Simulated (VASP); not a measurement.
# CuO: single point with LDA

The system is CuO.

```
Cu O
1.0
     2.36018   -1.72475    0.00000
     2.36018    1.72475    0.00000
    -0.86625    0.00000    5.09295
Cu O
2 2
Direct
  0.00320 0.49680 0.00000
  0.49680 0.00320 0.50000
  0.57140 0.40560 0.25370
  0.40560 0.57140 0.75370
```

* Program: VASP 6.6.1
* Task: single point
* Functional: LDA
* Potentials or basis: VASP PAW LDA potentials, release 64 (Cu_sv_GW, O)
* Cutoff: 820 eV
* k mesh: 10 × 10 × 5
* Occupations: fermi-dirac, width 0.05 eV
* Spin: no spin polarisation
* Dipole correction: no
* Further INCAR settings: ALGO = Normal; EDIFF = 1e-06; NBANDS = 33

- Pressure: -12.9 GPa
- Largest force: 0.790 eV/Å
- Band gap on the k mesh: zero (bands 25 and 26 overlap by 0.60 eV)

Forces on the atoms (eV/Å):
```
Cu  -0.536  0.270  0.198
Cu  -0.536 -0.270  0.198
O    0.536  0.544 -0.198
O    0.536 -0.544 -0.198
```

Stress tensor (GPa, compression positive):
```
-13.89   0.00   0.18
  0.00  -8.71   0.00
  0.18   0.00 -16.00
```

Levels at points of the mesh, in eV from the Fermi level:
```
           k point  band 23  band 24  band 25  band 26  band 27  band 28
(0.00, 0.00, 0.00)    -2.07    -1.58     0.23     0.90     1.62     5.91
(0.50, 0.00, 0.00)    -1.43    -1.34    -0.04     0.29     4.74     6.11
(0.50, 0.50, 0.00)    -1.66    -1.17    -0.62     1.05     3.29     6.79
```

Wall time 8.2 min on 1 thread of AMD EPYC 7R43 64-Core Processor (Zen 3), with other jobs on the host, peak memory 0.39 GiB.

Caveat: the stress differs along the axes, from -16 to -9 GPa; semilocal functionals often make such compounds metallic where correlation or magnetic order opens a gap, which also shifts bond lengths. With open d or f shells a metallic result of LDA can be an artefact of self-interaction; +U or a hybrid may open a gap.
